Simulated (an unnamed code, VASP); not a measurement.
**One calculation of Hg, two programs**

```
Hg
1.0
     1.69540    0.97884    2.23400
    -1.69540    0.97884    2.23400
     0.00000   -1.95768    2.23400
Hg
1
Direct
  0.00000 0.00000 0.00000
```

Change from the starting cell: equal xx and yy strain of -2 %, PAW files.

Alike in both runs: task electric field gradients; functional LDA; k mesh 12 × 12 × 12; occupations fermi-dirac, width 0.03 eV; no spin polarisation.

```csv
,VASP,unnamed code
version,VASP 6.6.1,unnamed code
potentials or method,"VASP PAW LDA potentials, release 64 (Hg)","PAW with the unnamed code's default frozen-core files, scalar-relativistic"
plane-wave cutoff (eV),520,420
valence electrons in the cell,12,20
```

```csv
,VASP,unnamed code,unnamed code less VASP
pressure (GPa),0.7,0.0,-0.76
"traceless stress, the component that is largest in VASP (GPa)",-0.19,-0.52,-0.330
size of Vzz on the site where it differs most (V/Å²),158.4,125.6,-32.89
```

LDA's correlation is that of Perdew and Zunger in VASP and of Perdew and Wang (1992) in the unnamed code. VASP's potentials hold 12 valence electrons a cell and the unnamed code's 20, so a difference there can come from the potentials and not from the codes.

Spin-orbit coupling is off throughout.

How long it took:

- unnamed code: 3.1 s of wall time on 1 thread of an Intel Xeon Platinum 8488C (Sapphire Rapids), started by `dft run input.yaml --threads 1 --pin off --max-ram 3072MiB --backend cpu --events-out ev --progress --plain --runs-dir out`.

Each time is that of a single run on a host shared with other jobs, which can slow it. A time includes anything else that the run computed. The unnamed code was a development build. These times show the scale of the cost.
